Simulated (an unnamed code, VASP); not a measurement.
**Two plane-wave programs on Ru**

```
CELL_PARAMETERS angstrom
0.00000 1.89746 1.89746
1.89746 0.00000 1.89746
1.89746 1.89746 0.00000
ATOMIC_POSITIONS crystal
Ru 0.00000 0.00000 0.00000
```

Alike in both runs: task single point; functional r2SCAN; k mesh 18 × 18 × 18; occupations gaussian, width 0.1 eV; no spin polarisation.

|  | VASP | unnamed code |
| --- | --- | --- |
| version | VASP 6.6.1 | unnamed code |
| potentials or method | VASP PAW PBE potentials, release 64 (Ru_pv) | scalar-relativistic, plane waves, PAW |
| plane-wave cutoff (eV) | 520 | 500 |
| valence electrons in the cell | 14 | 16 |

The unnamed code gave:

* gap on the k mesh at the Fermi level (eV): none
* pressure (GPa): -2.7

Problem. Which values does VASP return?

Solution. gap on the k mesh at the Fermi level (eV): none; pressure (GPa): -1.3.

VASP's potentials were made for PBE, not for r2SCAN. A gap of «none» marks a metal or a gap that the smearing closes. VASP's potentials hold 14 valence electrons a cell and the unnamed code's 16, so a difference there can come from the potentials and not from the codes.

Run times:

- unnamed code: 9.1 s of wall time on 1 thread (processor not recorded), started by `dft run input.yaml --threads 1 --pin off --max-ram 1331MiB --backend cpu --events-out ev --progress --plain --runs-dir out`.

Each run was timed once on a host shared with other jobs, which can slow it. A run may also have computed things that aren't shown. The unnamed code was a development build. These times show the scale of the cost.
